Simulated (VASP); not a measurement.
Set up this calculation in VASP 6.6.1, as the native input.

```yaml
Task: relaxation of cell and atoms
Functional: LDA
Potentials_or_basis: VASP PAW LDA potentials, release 64 (K_sv)
Cutoff: 500 eV
k_mesh: 12 × 12 × 12
Occupations: gaussian, width 0.1 eV
Spin: no spin polarisation
Dipole_correction: no
Further_INCAR_settings: ALGO = Normal; EDIFF = 1e-07; IBRION = 2; EDIFFG = -0.002; NSW = 100; ISIF = 3
```

The structure of K lies in POSCAR:

```
K
1.0
   -2.5247269987      2.5247269987      2.5247269987
    2.5247269987     -2.5247269987      2.5247269987
    2.5247269987      2.5247269987     -2.5247269987
K
1
Direct
    0.0000000000      0.0000000000      0.0000000000
```

One way to write it, as run:

INCAR

```
SYSTEM = K
PREC = Accurate
ENCUT = 500
EDIFF = 1E-7
ISMEAR = 0
SIGMA = 0.1
LREAL = .FALSE.
LASPH = .TRUE.
NELM = 120
ALGO = Normal
ISIF = 3
LWAVE = .FALSE.
LCHARG = .FALSE.
IBRION = 2
NSW = 100
EDIFFG = -0.002
GGA_COMPAT = .FALSE.
NELMIN = 4
```

KPOINTS

```
Automatic mesh
0
G
  12 12 12
  0 0 0
```

Potentials or basis: VASP PAW LDA potentials, release 64 (K_sv).

Launch:

```bash
$ cat potpaw_LDA.64/K_sv/POTCAR > POTCAR
$ mpirun -np 1 vasp_std > vasp.out
```

It gave:

* Relaxed volume: 64.04 Å³/atom
* Relaxed cell: a = 4.365 Å, b = 4.365 Å, c = 4.365 Å, α = 109.47°, β = 109.47°, γ = 109.47°
* Space group after relaxing (to 0.1 Å): Im-3m (No. 229)
* Energy gained by relaxing: 0.0 meV/atom
* Ionic steps: 3
* Pressure after relaxing: 0.0 GPa
* Band gap on the k mesh: zero (an odd number of electrons rules out a gap without spin polarisation)

It took 31 s on 1 thread of Intel Xeon 8481C, with other jobs on the host, peak memory 0.17 GiB.
